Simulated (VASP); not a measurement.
Input of a VASP 6.6.1 run:

File INCAR:

```
SYSTEM = Ti3SiPd
ALGO = Normal
EDIFF = 1E-6
ENCUT = 500
GGA = PE
GGA_COMPAT = .FALSE.
ISIF = 2
ISMEAR = 0
LASPH = .TRUE.
LCHARG = .FALSE.
LREAL = .FALSE.
LWAVE = .FALSE.
NBANDS = 33
NELM = 120
PREC = Accurate
SIGMA = 0.2
```

The input KPOINTS:

```
k-points
0
G
  4 4 3
  0 0 0
```

The input POSCAR:

```
Ti3SiPd
1.0
    5.0515282315      0.0000000000      0.0000000000
    0.0000000000      5.0515282315      0.0000000000
    0.0000000000      0.0000000000      4.4724570064
Ti Si Pd
3 1 1
Direct
    0.0000000000      0.5000000000      0.0000000000
    0.5000000000      0.0000000000      0.0000000000
    0.0000000000      0.0000000000      0.0000000000
    0.5000000000      0.5000000000      0.5000000000
    0.5000000000      0.5000000000      0.0000000000
```

Potentials or basis: VASP PAW PBE potentials, release 64 (Ti_sv, Si, Pd).

Launch:

```sh
$ cat potpaw_PBE.64/Ti_sv/POTCAR potpaw_PBE.64/Si/POTCAR potpaw_PBE.64/Pd/POTCAR > POTCAR
$ mpirun -np 1 vasp_std > vasp.out
```

(1) Estimate the band gap on the k mesh.

(2) What does it give for the pressure?

## Answers

(1) zero (bands 25 and 26 overlap by 0.93 eV).

(2) -0.3 GPa.

Caveat: the k points lie up to 0.47 Å⁻¹ apart, too coarse for converged energies and pressures of a metal.

Cost: the PBE single point behind this (5 atoms in its input) took 67 s on one MPI rank of Intel Xeon 8481C. The host was shared with other jobs.
